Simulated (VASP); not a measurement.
# InGaAs2 (P-4m2) in VASP: notebook

The runs below take InGaAs2 through single point, with PBEsol.

Program: VASP 6.6.1. These are calculated values, not measurements. Logs are shortened: lines on timing, memory, paths and dates and some standing lists are left out, and cuts for length are marked.

## (1) The cell of the first run

It takes space group P-4m2 (No. 115, tetragonal). Conventional cell: a = 4.151 Å, b = 4.151 Å, c = 29.349 Å, α = 90.00°, β = 90.00°, γ = 90.00°. In (site symmetry 2mm) has 4 As at 2.54 Å within 3.4 Å. Within 3.4 Å of In (site symmetry 2mm) lie 4 As at 2.54 Å. In (site symmetry -4m2) has 4 As at 2.54 Å within 3.4 Å. Ga (site symmetry 2mm) has 4 As at 2.54 Å within 3.4 Å. Within 3.4 Å of Ga (site symmetry 2mm) lie 4 As at 2.54 Å. Ga (site symmetry -4m2) has 4 As at 2.54 Å within 3.4 Å. As (site symmetry 2mm) has 4 In at 2.54 Å within 3.4 Å. As (site symmetry 2mm) has 4 In at 2.54 Å within 3.4 Å.

## (2) Single point, PBEsol

Input file INCAR:

```
  ALGO = Normal
  EDIFF = 1E-6
  ENCUT = 520
  GGA = PS
  ISIF = 2
  ISMEAR = 0
  LASPH = T
  LCHARG = F
  LREAL = Auto
  LWAVE = F
  NBANDS = 106
  NELM = 80
  PREC = Accurate
  SIGMA = 0.01
```

Input file KPOINTS:

```
k-points
0
Gamma
  8 8 1
```

Input file POSCAR:

```
InGaAs2
1.0
    4.1505046735      0.0000000000      0.0000000000
    0.0000000000      4.1505046735      0.0000000000
    0.0000000000      0.0000000000     29.3485000000
In Ga As
5 5 10
Direct
    0.0000000000      0.0000000000      0.0000000000
    0.5000000000      0.5000000000      0.1000000000
    0.0000000000      0.0000000000      0.2000000000
    0.5000000000      0.5000000000      0.3000000000
    0.0000000000      0.0000000000      0.4000000000
    0.5000000000      0.5000000000      0.5000000000
    0.0000000000      0.0000000000      0.6000000000
    0.5000000000      0.5000000000      0.7000000000
    0.0000000000      0.0000000000      0.8000000000
    0.5000000000      0.5000000000      0.9000000000
    0.5000000000      0.0000000000      0.0500000000
    0.0000000000      0.5000000000      0.1500000000
    0.5000000000      0.0000000000      0.2500000000
    0.0000000000      0.5000000000      0.3500000000
    0.5000000000      0.0000000000      0.4500000000
    0.0000000000      0.5000000000      0.5500000000
    0.5000000000      0.0000000000      0.6500000000
    0.0000000000      0.5000000000      0.7500000000
    0.5000000000      0.0000000000      0.8500000000
    0.0000000000      0.5000000000      0.9500000000
```

Potentials or basis: VASP PAW PBE potentials, release 64 (In_d, Ga_d, As).

Launch:

```console
> cat potpaw_PBE.64/In_d/POTCAR potpaw_PBE.64/Ga_d/POTCAR potpaw_PBE.64/As/POTCAR > POTCAR
> mpirun -np 1 vasp_std > vasp.out
```

OUTCAR:

```text
EDIFF = 1E-6
   ENCUT = 520
   GGA = PS
   ISIF = 2
   ISMEAR = 0
   LASPH = T
   LREAL = Auto
   NELM = 80
   PREC = Accurate

 ion  position               nearest neighbor table
   1  0.000  0.000  0.000-  11 2.54  20 2.54  20 2.54  11 2.54
   2  0.500  0.500  0.100-  12 2.54  12 2.54  11 2.54  11 2.54
   3  0.000  0.000  0.200-  13 2.54  13 2.54  12 2.54  12 2.54
   4  0.500  0.500  0.300-  13 2.54  13 2.54  14 2.54  14 2.54
   5  0.000  0.000  0.400-  14 2.54  14 2.54  15 2.54  15 2.54
   6  0.500  0.500  0.500-  15 2.54  16 2.54  15 2.54  16 2.54
[... 12 lines left out ...]
  19  0.500  0.000  0.850-  10 2.54  10 2.54   9 2.54   9 2.54
  20  0.000  0.500  0.950-   1 2.54   1 2.54  10 2.54  10 2.54

  LATTYP: Found a simple tetragonal cell.
 ALAT       =     4.1505046735
 C/A-ratio  =     7.0710678119

  Lattice vectors:

 A1 = (   4.1505046735,   0.0000000000,   0.0000000000)
 A2 = (   0.0000000000,   4.1505046735,   0.0000000000)
 A3 = (   0.0000000000,   0.0000000000,  29.3485000000)

Analysis of symmetry for initial positions (statically):
=====================================================================
 Subroutine PRICEL returns:
 Original cell was already a primitive cell.

 Routine SETGRP: Setting up the symmetry group for a
 simple tetragonal supercell.

 Subroutine GETGRP returns: Found  8 space group operations
 (whereof  4 operations were pure point group operations)
 out of a pool of 16 trial point group operations.

The static configuration has the point symmetry C_2v.
 The point group associated with its full space group is D_2d.

Analysis of symmetry for dynamics (positions and initial velocities):
=====================================================================
 Subroutine PRICEL returns:
 Original cell was already a primitive cell.

 Routine SETGRP: Setting up the symmetry group for a
 simple tetragonal supercell.

 Subroutine GETGRP returns: Found  8 space group operations
 (whereof  4 operations were pure point group operations)
 out of a pool of 16 trial point group operations.

The dynamic configuration has the point symmetry C_2v.
 The point group associated with its full space group is D_2d.

 Subroutine INISYM returns: Found  8 space group operations
 (whereof  4 operations are pure point group operations),
 and found     1 'primitive' translations

[... 125 lines left out ...]
   NFREE  =      0    steps in history (QN), initial steepest desc. (CG)
   ISIF   =      2    stress and relaxation
   ISYM   =      2    0-nonsym 1-usesym 2-fastsym
   POTIM  = 0.5000    time-step for ionic-motion
   TEBEG  =    0.0;   TEEND  =   0.0 temperature during run
   PSTRESS=    0.0 pullay stress
   NELECT =     180.0000    total number of electrons
   NUPDOWN=      -1.0000    fix difference up-down
   EMIN   =  10.00;   EMAX   =-10.00  energy-range for DOS
   EFERMI =   0.00;   METHOD = LEGACY
   ISMEAR =     0;   SIGMA  =   0.01  broadening in eV -4-tet -1-fermi 0-gaus
   EFERMI_NEDOS =   21; number of points for ismear=-14 and -15
   IALGO  =     38    algorithm
   IMIX   =      4    mixing-type and parameters
     AMIX     =   0.40;   BMIX     =  1.00
     AMIX_MAG =   1.60;   BMIX_MAG =  1.00
  volume/ion in A,a.u.               =      25.28       170.59
  Fermi-wavevector in a.u.,A,eV,Ry     =   1.160299  2.192646 18.317425  1.346293
  Thomas-Fermi vector in A             =   2.296882
   LORBIT       =      0    0 simple, 1 ext, 2 COOP (PROOUT), +10 PAW based schemes
   GGA     = PS    functional components
   LHFCALC =     F    Hartree Fock is set to
   AEXX    =    0.0000 exact exchange contribution
   IVDW    =     0    specifies the selected vdW correction
   LEPSILON=     F    determine dielectric tensor
   LRPA    =     F    only Hartree local field effects (RPA)
 non-spin polarized calculation
 Gauss-broadening in eV      SIGMA  =   0.01
  energy-cutoff  :      520.00
  volume of cell :      505.58
 maximum number of plane-waves:     13648
 NGX is ok and might be reduce to    32

 number of electron     179.9999929 magnetization

 Free energy of the ion-electron system (eV)
  ---------------------------------------------------
  ext. energy  EPLUGINS =         0.00000000
  ---------------------------------------------------
  free energy    TOTEN  =       -86.72854429 eV

  energy without entropy =      -86.72832616  energy(sigma->0) =      -86.72843523

 E-fermi :   4.0783     XC(G=0):  -9.4794

 val. band max:        4.0772777182   @ k =   0.0000   0.0000   0.0000
 cond. band min:       4.9394990341   @ k =   0.5000   0.0000   0.0000
 fundamental gap:      0.8622213159
 Fermi energy:         4.0783287179

 k-point     1 :       0.0000    0.0000    0.0000
  band No.  band energies     occupation
      1     -10.6872      2.00000
      2     -10.6660      2.00000
      3     -10.6599      2.00000
      4     -10.6328      2.00000
      5     -10.6285      2.00000
      6     -10.6052      2.00000
[... 1564 lines left out ...]
    101       6.5713      0.00000
    102       6.6039      0.00000
 [bands above 102 left out]

------------------------ aborting loop because EDIFF is reached ----------------------------------------

  FORCE on cell =-STRESS in cart. coord.  units (eV):
  Direction    XX          YY          ZZ          XY          YZ          ZX
  --------------------------------------------------------------------------------------
  -------------------------------------------------------------------------------------
  Total        3.5629293      3.5629293      3.4673953      0.0000000      0.0000000      0.0000000
  in kB       11.2909392     11.2909392     10.9881915      0.0000000      0.0000000      0.0000000
  external PRESSURE =      11.1900233 kB  Pullay stress =       0.0000000 kB

 VOLUME and BASIS-vectors are now :
 -----------------------------------------------------------------------------
  energy-cutoff  :      520.00
  volume of cell :      505.58
      direct lattice vectors                 reciprocal lattice vectors
     4.150504674  0.000000000  0.000000000     0.240934556  0.000000000  0.000000000
     0.000000000  4.150504674  0.000000000     0.000000000  0.240934556  0.000000000
     0.000000000  0.000000000 29.348500000     0.000000000  0.000000000  0.034073292

 POSITION                                       TOTAL-FORCE (eV/Angst)
 -----------------------------------------------------------------------------------
      0.00000      0.00000      0.00000         0.000000      0.000000     -0.095079
      2.07525      2.07525      2.93485         0.000000      0.000000     -0.013674
      0.00000      0.00000      5.86970         0.000000      0.000000     -0.000000
      2.07525      2.07525      8.80455         0.000000      0.000000      0.013674
      0.00000      0.00000     11.73940         0.000000      0.000000      0.095079
      2.07525      2.07525     14.67425         0.000000      0.000000      0.065688
[... 12 lines left out ...]
      2.07525      0.00000     24.94623         0.000000      0.000000      0.006717
      0.00000      2.07525     27.88108         0.000000      0.000000     -1.332745
 -----------------------------------------------------------------------------------
    total drift:                                0.000000      0.000000      0.000043

  FREE ENERGIE OF THE ION-ELECTRON SYSTEM (eV)
  ---------------------------------------------------
  free  energy   TOTEN  =       -86.7285442931 eV

  energy  without entropy=      -86.7283261576  energy(sigma->0) =      -86.72843523
```

OSZICAR:

```text
N       E                     dE             d eps       ncg     rms          rms(c)
DAV:   1     0.205931320759E+04    0.20593E+04   -0.75637E+04  3284   0.214E+03
DAV:   2     0.373403267042E+03   -0.16859E+04   -0.16415E+04  3220   0.627E+02
DAV:   3    -0.429124200578E+02   -0.41632E+03   -0.39570E+03  3712   0.251E+02
DAV:   4    -0.865068847027E+02   -0.43594E+02   -0.42798E+02  3816   0.764E+01
DAV:   5    -0.891387991619E+02   -0.26319E+01   -0.26076E+01  4648   0.196E+01    0.152E+01
DAV:   6    -0.870271847354E+02    0.21116E+01   -0.45509E+00  4308   0.158E+01    0.684E+00
DAV:   7    -0.867416974884E+02    0.28549E+00   -0.21894E+00  4856   0.540E+00    0.211E+00
DAV:   8    -0.867254528006E+02    0.16245E-01   -0.27785E-01  4188   0.360E+00    0.118E+00
DAV:   9    -0.867306247496E+02   -0.51719E-02   -0.37338E-02  4560   0.110E+00    0.833E-01
DAV:  10    -0.867284790457E+02    0.21457E-02   -0.96424E-03  4376   0.859E-01    0.448E-01
DAV:  11    -0.867285049642E+02   -0.25919E-04   -0.30633E-03  4656   0.508E-01    0.113E-01
DAV:  12    -0.867285431438E+02   -0.38180E-04   -0.64720E-04  4604   0.144E-01    0.801E-02
DAV:  13    -0.867285468814E+02   -0.37377E-05   -0.82998E-05  4512   0.500E-02    0.554E-02
DAV:  14    -0.867285436225E+02    0.32590E-05   -0.16969E-05  4174   0.344E-02    0.149E-02
DAV:  15    -0.867285442931E+02   -0.67063E-06   -0.33486E-06  3000   0.286E-02
   1 F= -.86728544E+02 E0= -.86728435E+02  d E =-.218135E-03
```

Wall time 10 min (1 thread of AMD EPYC 9R45 (Zen 5), shared host); peak memory 0.78 GiB.

Results:

| Property | Result |
| --- | --- |
| Free energy | -86.7285 eV |
| Pressure | 1.1 GPa |
| Largest force | 1.333 eV/Å |
| Band gap on the k mesh | zero (filled and empty bands touch) |

Forces in eV/Å, atoms in the order of the input:
```
In   0.000  0.000 -0.095
In   0.000  0.000 -0.014
In   0.000  0.000  0.000
In   0.000  0.000  0.014
In   0.000  0.000  0.095
Ga   0.000  0.000  0.066
Ga   0.000  0.000  0.000
Ga   0.000  0.000  0.000
Ga   0.000  0.000  0.000
Ga   0.000  0.000 -0.066
As   0.000  0.000  0.003
As   0.000  0.000 -0.004
As   0.000  0.000  0.004
As   0.000  0.000 -0.003
As   0.000  0.000  1.333
As   0.000  0.000 -0.007
As   0.000  0.000 -0.006
As   0.000  0.000  0.006
As   0.000  0.000  0.007
As   0.000  0.000 -1.333
```

Caveat: semilocal functionals underestimate gaps, and a narrow one can read as zero; the PAW data sets were made with another functional, which shifts forces and pressure a little; spin-orbit coupling is left out, which moves the levels of the heavy elements.

## (3) Single point, PBEsol

This run uses another cell than the first one, of 25.39 Å³/atom.

Input file INCAR:

```
SYSTEM = InGaAs2
  PREC = Accurate
  ENCUT = 520
  EDIFF = 1E-6
  ISMEAR = 0
  SIGMA = 0.01
  LREAL = Auto
  LASPH = .TRUE.
  NELM = 60
  ALGO = Normal
  ISIF = 2
  LWAVE = .FALSE.
  LCHARG = .FALSE.
  GGA = PS
  NBANDS = 106
```

Input file KPOINTS:

```
regular mesh
0
G
  8 8 1
  0 0 0
```

Input file POSCAR:

```
InGaAs2
1.0
    4.1505046735      0.0000000000      0.0000000000
    0.0000000000      4.1505046735      0.0000000000
    0.0000000000      0.0000000000     29.4786258972
In Ga As
5 5 10
Direct
    0.0000000000      0.0000000000     -0.0145181418
    0.5000000000      0.5000000000      0.0926981177
    0.0000000000      0.0000000000      0.2000000000
    0.5000000000      0.5000000000      0.3073018823
    0.0000000000      0.0000000000      0.4145181418
    0.5000000000      0.5000000000      0.5144807176
    0.0000000000      0.0000000000      0.6072654864
    0.5000000000      0.5000000000      0.7000000000
    0.0000000000      0.0000000000      0.7927345136
    0.5000000000      0.5000000000      0.8855192824
    0.5000000000      0.0000000000      0.0390713145
    0.0000000000      0.5000000000      0.1463485949
    0.5000000000      0.0000000000      0.2536514051
    0.0000000000      0.5000000000      0.3609286855
    0.5000000000      0.0000000000      0.4685003389
    0.0000000000      0.5000000000      0.5609040076
    0.5000000000      0.0000000000      0.6536433840
    0.0000000000      0.5000000000      0.7463566160
    0.5000000000      0.0000000000      0.8390959924
    0.0000000000      0.5000000000      0.9314996611
```

Potentials or basis: VASP PAW PBE potentials, release 64 (In_d, Ga_d, As).

Launch:

```console
> cat potpaw_PBE.64/In_d/POTCAR potpaw_PBE.64/Ga_d/POTCAR potpaw_PBE.64/As/POTCAR > POTCAR
> mpirun -np 1 vasp_std > vasp.out
```

OUTCAR:

```text
SYSTEM = InGaAs2
   PREC = Accurate
   ENCUT = 520
   EDIFF = 1E-6
   ISMEAR = 0
   LREAL = Auto
   LASPH = .TRUE.
   NELM = 60
   ISIF = 2
   GGA = PS

 ion  position               nearest neighbor table
   1  0.000  0.000  0.985-  11 2.61  11 2.61  20 2.62  20 2.62
   2  0.500  0.500  0.093-  11 2.61  11 2.61  12 2.61  12 2.61
   3  0.000  0.000  0.200-  13 2.61  13 2.61  12 2.61  12 2.61
   4  0.500  0.500  0.307-  14 2.61  14 2.61  13 2.61  13 2.61
   5  0.000  0.000  0.415-  14 2.61  14 2.61  15 2.62  15 2.62
   6  0.500  0.500  0.514-  15 2.48  15 2.48  16 2.49  16 2.49
[... 12 lines left out ...]
  19  0.500  0.000  0.839-   9 2.48   9 2.48  10 2.49  10 2.49
  20  0.000  0.500  0.931-  10 2.48  10 2.48   1 2.62   1 2.62

  LATTYP: Found a simple tetragonal cell.
 ALAT       =     4.1505046735
 C/A-ratio  =     7.1024196372

  Lattice vectors:

 A1 = (   4.1505046735,   0.0000000000,   0.0000000000)
 A2 = (   0.0000000000,   4.1505046735,   0.0000000000)
 A3 = (   0.0000000000,   0.0000000000,  29.4786258972)

[... 207 lines left out ...]
 fundamental gap:      0.0000044745
 Fermi energy:         4.0925666967

 k-point     1 :       0.0000    0.0000    0.0000
  band No.  band energies     occupation
      1     -10.8284      2.00000
      2     -10.8190      2.00000
      3     -10.7949      2.00000
      4     -10.7626      2.00000
      5     -10.7435      2.00000
      6     -10.7435      2.00000
[... 1564 lines left out ...]
    101       6.4693      0.00000
    102       6.5087      0.00000
 [bands above 102 left out]

------------------------ aborting loop because EDIFF is reached ----------------------------------------

  FORCE on cell =-STRESS in cart. coord.  units (eV):
  Direction    XX          YY          ZZ          XY          YZ          ZX
  --------------------------------------------------------------------------------------
  -------------------------------------------------------------------------------------
  Total       -0.0787954     -0.0787954      0.3250010      0.0000000      0.0000000      0.0000000
  in kB       -0.2486006     -0.2486006      1.0253833      0.0000000      0.0000000      0.0000000
  external PRESSURE =       0.1760607 kB  Pullay stress =       0.0000000 kB

 VOLUME and BASIS-vectors are now :
 -----------------------------------------------------------------------------
  energy-cutoff  :      520.00
  volume of cell :      507.82
      direct lattice vectors                 reciprocal lattice vectors
     4.150504674  0.000000000  0.000000000     0.240934556  0.000000000  0.000000000
     0.000000000  4.150504674  0.000000000     0.000000000  0.240934556  0.000000000
     0.000000000  0.000000000 29.478625897     0.000000000  0.000000000  0.033922884

 POSITION                                       TOTAL-FORCE (eV/Angst)
 -----------------------------------------------------------------------------------
      0.00000      0.00000     29.05065         0.000000      0.000000     -0.015222
      2.07525      2.07525      2.73261         0.000000      0.000000     -0.011843
      0.00000      0.00000      5.89573         0.000000      0.000000      0.000000
      2.07525      2.07525      9.05884         0.000000      0.000000      0.011843
      0.00000      0.00000     12.21943         0.000000      0.000000      0.015222
      2.07525      2.07525     15.16618         0.000000      0.000000      0.002654
[... 12 lines left out ...]
      2.07525      0.00000     24.73540         0.000000      0.000000      0.000339
      0.00000      2.07525     27.45933         0.000000      0.000000      0.000441
 -----------------------------------------------------------------------------------
    total drift:                                0.000000      0.000000      0.000199

  FREE ENERGIE OF THE ION-ELECTRON SYSTEM (eV)
  ---------------------------------------------------
  free  energy   TOTEN  =       -87.5212147594 eV

  energy  without entropy=      -87.5210384502  energy(sigma->0) =      -87.52112660
```

OSZICAR:

```text
N       E                     dE             d eps       ncg     rms          rms(c)
DAV:   1     0.204523503436E+04    0.20452E+04   -0.74750E+04  3292   0.214E+03
DAV:   2     0.369600184056E+03   -0.16756E+04   -0.16300E+04  3212   0.625E+02
DAV:   3    -0.427032180003E+02   -0.41230E+03   -0.39235E+03  3662   0.251E+02
DAV:   4    -0.870943349460E+02   -0.44391E+02   -0.43213E+02  3806   0.763E+01
DAV:   5    -0.898921933498E+02   -0.27979E+01   -0.27657E+01  4512   0.198E+01    0.140E+01
DAV:   6    -0.878081781892E+02    0.20840E+01   -0.45385E+00  4270   0.155E+01    0.650E+00
DAV:   7    -0.875367056913E+02    0.27147E+00   -0.21777E+00  4512   0.490E+00    0.199E+00
DAV:   8    -0.875243523366E+02    0.12353E-01   -0.38574E-01  4214   0.428E+00    0.101E+00
DAV:   9    -0.875245523688E+02   -0.20003E-03   -0.31241E-02  4128   0.123E+00    0.637E-01
DAV:  10    -0.875207706385E+02    0.37817E-02   -0.17834E-02  4486   0.120E+00    0.357E-01
DAV:  11    -0.875210934356E+02   -0.32280E-03   -0.51017E-03  4232   0.626E-01    0.159E-01
DAV:  12    -0.875212120962E+02   -0.11866E-03   -0.12184E-03  4772   0.192E-01    0.825E-02
DAV:  13    -0.875212134699E+02   -0.13737E-05   -0.15754E-04  4608   0.932E-02    0.418E-02
DAV:  14    -0.875212142708E+02   -0.80090E-06   -0.38988E-05  3962   0.484E-02    0.151E-02
DAV:  15    -0.875212147594E+02   -0.48865E-06   -0.58007E-06  2944   0.274E-02
   1 F= -.87521215E+02 E0= -.87521127E+02  d E =-.176309E-03
```

Run time: 9.7 min. Hardware: 1 thread of AMD EPYC 9R45 (Zen 5), shared host; peak memory 0.78 GiB.

Results:

```yaml
Free_energy: -87.5212 eV
Pressure: 0.0 GPa
Largest_force: 0.015 eV/Å
Band_gap_on_the_k_mesh: zero (filled and empty bands touch)
```

Forces in eV/Å, atoms in the order of the input:
```
In   0.000  0.000 -0.015
In   0.000  0.000 -0.012
In   0.000  0.000  0.000
In   0.000  0.000  0.012
In   0.000  0.000  0.015
Ga   0.000  0.000  0.003
Ga   0.000  0.000  0.002
Ga   0.000  0.000  0.000
Ga   0.000  0.000 -0.002
Ga   0.000  0.000 -0.003
As   0.000  0.000  0.009
As   0.000  0.000  0.002
As   0.000  0.000 -0.002
As   0.000  0.000 -0.009
As   0.000  0.000  0.000
As   0.000  0.000  0.000
As   0.000  0.000  0.001
As   0.000  0.000 -0.001
As   0.000  0.000  0.000
As   0.000  0.000  0.000
```

Levels at points of the mesh, in eV from the Fermi level:
```csv
k point,band 86,band 87,band 88,band 89,band 90,band 91,band 92,band 93,band 94,band 95
"(0.00, 0.00, 0.00)",-0.40,-0.40,-0.16,-0.13,0.00,0.00,0.98,1.00,1.32,1.33
"(0.50, 0.00, 0.00)",-0.86,-0.82,-0.82,-0.80,-0.80,0.83,0.93,0.99,1.10,1.85
"(0.50, 0.50, 0.00)",-2.75,-2.56,-2.53,-2.53,-2.49,1.33,1.33,1.67,1.75,1.99
```

Caveat: semilocal functionals underestimate gaps, and a narrow one can read as zero; the PAW data sets were made with another functional, which shifts forces and pressure a little; spin-orbit coupling is left out, which moves the levels of the heavy elements.

The gap in the log of VASP goes by the Fermi energy; the results here count the filled bands.